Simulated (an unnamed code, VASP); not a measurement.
Si3N4: VASP beside the unnamed code

Contents of INCAR:

```
PREC     = Accurate       # precision mode
ENCUT    = 520            # plane-wave cutoff, eV
EDIFF    = 1E-8           # SCF threshold, eV
ISMEAR   = -1             # smearing method
SIGMA    = 0.02           # smearing width, eV
LREAL    = Auto         
LASPH    = T              # aspherical terms in the spheres
NELM     = 100            # most SCF steps
ALGO     = Normal         # electronic algorithm
ISIF     = 2              # what is computed and relaxed
LWAVE    = F              # write WAVECAR
LCHARG   = F              # write CHGCAR
GGA      = PE             # functional
LEFG     = T            
NBANDS   = 84             # bands
```

File KPOINTS:

```
regular mesh
0
Gamma
  4 4 5
```

The input POSCAR:

```
Si3N4
1.0
    7.7809000000      0.0000000000      0.0000000000
   -3.8904500000      6.7384570643      0.0000000000
    0.0000000000      0.0000000000      5.6407000000
Si N
12 16
Direct
    0.0808000000      0.5182000000      0.6898000000
    0.4818000000      0.5626000000      0.6898000000
    0.4374000000      0.9192000000      0.6898000000
    0.5182000000      0.0808000000      0.1898000000
    0.5626000000      0.4818000000      0.1898000000
    0.9192000000      0.4374000000      0.1898000000
    0.2506000000      0.1688000000      0.4741000000
    0.8312000000      0.0818000000      0.4741000000
    0.9182000000      0.7494000000      0.4741000000
    0.1688000000      0.2506000000      0.9741000000
    0.0818000000      0.8312000000      0.9741000000
    0.7494000000      0.9182000000      0.9741000000
    0.0000000000      0.0000000000      0.5000000000
    0.0000000000      0.0000000000      0.0000000000
    0.3333333333      0.6666666667      0.6368000000
    0.6666666667      0.3333333333      0.1368000000
    0.6570000000      0.6142000000      0.4674000000
    0.3858000000      0.0428000000      0.4674000000
    0.9572000000      0.3430000000      0.4674000000
    0.6142000000      0.6570000000      0.9674000000
    0.0428000000      0.3858000000      0.9674000000
    0.3430000000      0.9572000000      0.9674000000
    0.3102000000      0.3160000000      0.7279000000
    0.6840000000      0.9942000000      0.7279000000
    0.0058000000      0.6898000000      0.7279000000
    0.3160000000      0.3102000000      0.2279000000
    0.9942000000      0.6840000000      0.2279000000
    0.6898000000      0.0058000000      0.2279000000
```

Input for the unnamed code:

```yaml
crystal:
  lattice:
    - [7.7809, 0.0, 0.0]
    - [-3.89045, 6.7384570643, 0.0]
    - [0.0, 0.0, 5.6407]
  atoms:
    - { symbol: Si, position: [0.0808, 0.5182, 0.6898] }
    - { symbol: Si, position: [0.4818, 0.5626, 0.6898] }
    - { symbol: Si, position: [0.4374, 0.9192, 0.6898] }
    - { symbol: Si, position: [0.5182, 0.0808, 0.1898] }
    - { symbol: Si, position: [0.5626, 0.4818, 0.1898] }
    - { symbol: Si, position: [0.9192, 0.4374, 0.1898] }
    - { symbol: Si, position: [0.2506, 0.1688, 0.4741] }
    - { symbol: Si, position: [0.8312, 0.0818, 0.4741] }
    - { symbol: Si, position: [0.9182, 0.7494, 0.4741] }
    - { symbol: Si, position: [0.1688, 0.2506, 0.9741] }
    - { symbol: Si, position: [0.0818, 0.8312, 0.9741] }
    - { symbol: Si, position: [0.7494, 0.9182, 0.9741] }
    - { symbol: "N", position: [0.0, 0.0, 0.5] }
    - { symbol: "N", position: [0.0, 0.0, 0.0] }
    - { symbol: "N", position: [0.3333333333, 0.6666666667, 0.6368] }
    - { symbol: "N", position: [0.6666666667, 0.3333333333, 0.1368] }
    - { symbol: "N", position: [0.657, 0.6142, 0.4674] }
    - { symbol: "N", position: [0.3858, 0.0428, 0.4674] }
    - { symbol: "N", position: [0.9572, 0.343, 0.4674] }
    - { symbol: "N", position: [0.6142, 0.657, 0.9674] }
    - { symbol: "N", position: [0.0428, 0.3858, 0.9674] }
    - { symbol: "N", position: [0.343, 0.9572, 0.9674] }
    - { symbol: "N", position: [0.3102, 0.316, 0.7279] }
    - { symbol: "N", position: [0.684, 0.9942, 0.7279] }
    - { symbol: "N", position: [0.0058, 0.6898, 0.7279] }
    - { symbol: "N", position: [0.316, 0.3102, 0.2279] }
    - { symbol: "N", position: [0.9942, 0.684, 0.2279] }
    - { symbol: "N", position: [0.6898, 0.0058, 0.2279] }
kpoints:
  mp_grid: { grid: [4, 4, 5] }
scf:
  occupations: { method: fermi_dirac, width: 0.02 }
hamiltonian:
  xc: pbe
  pseudopotentials: { kind: paw }
output:
  forces: true
  stress: true
  populations: true
  efg:
    quadrupole_moments_barn: { "N": 0.02044 }
    contact_densities: true
```

Alike in both runs: task electric field gradients; functional PBE; k mesh 4 × 4 × 5; occupations fermi-dirac, width 0.02 eV; no spin polarisation.

```csv
,VASP,unnamed code
version,VASP 6.6.1,unnamed code
potentials or method,"VASP PAW PBE potentials, release 64 (Si, N)","plane-wave PAW, scalar-relativistic"
plane-wave cutoff (eV),520,420
valence electrons in the cell,128,128
```

The unnamed code gave:

```
gap on the k mesh at the Fermi level (eV)                     : 4.86
pressure (GPa)                                                : 3.8
traceless stress, the component that is largest in VASP (GPa) : -0.45
rms of the force components (eV/Å)                            : 0.856
size of Vzz on the site where it differs most (V/Å²)          : 44.8
```

Which values does VASP return?

gap on the k mesh at the Fermi level (eV): 4.85; pressure (GPa): 3.5; traceless stress, the component that is largest in VASP (GPa): -0.46; rms of the force components (eV/Å): 0.858; size of Vzz on the site where it differs most (V/Å²): 41.9.

Atom by atom the forces differ by 0.005 eV/Å (rms over components). The functional is the same, so the differences come from potentials, cutoffs and numerics.

Run times:

|  | VASP | unnamed code |
| --- | --- | --- |
| wall time | not given | 37 s |
| run on | 1 core | 1 thread |
| processor | Intel Xeon 6975P-C (Granite Rapids) | Intel Xeon Platinum 8375C (Ice Lake) |
| launch command | `mpirun -np 1 vasp_std > vasp.out` | `dft run input.yaml --threads 1 --pin off --max-ram 2560MiB --backend cpu --events-out ev --progress --plain --runs-dir out` |

Each time is that of a single run on a host shared with other jobs, which can slow it. A run may also have computed things that aren't shown. The unnamed code was a development build.
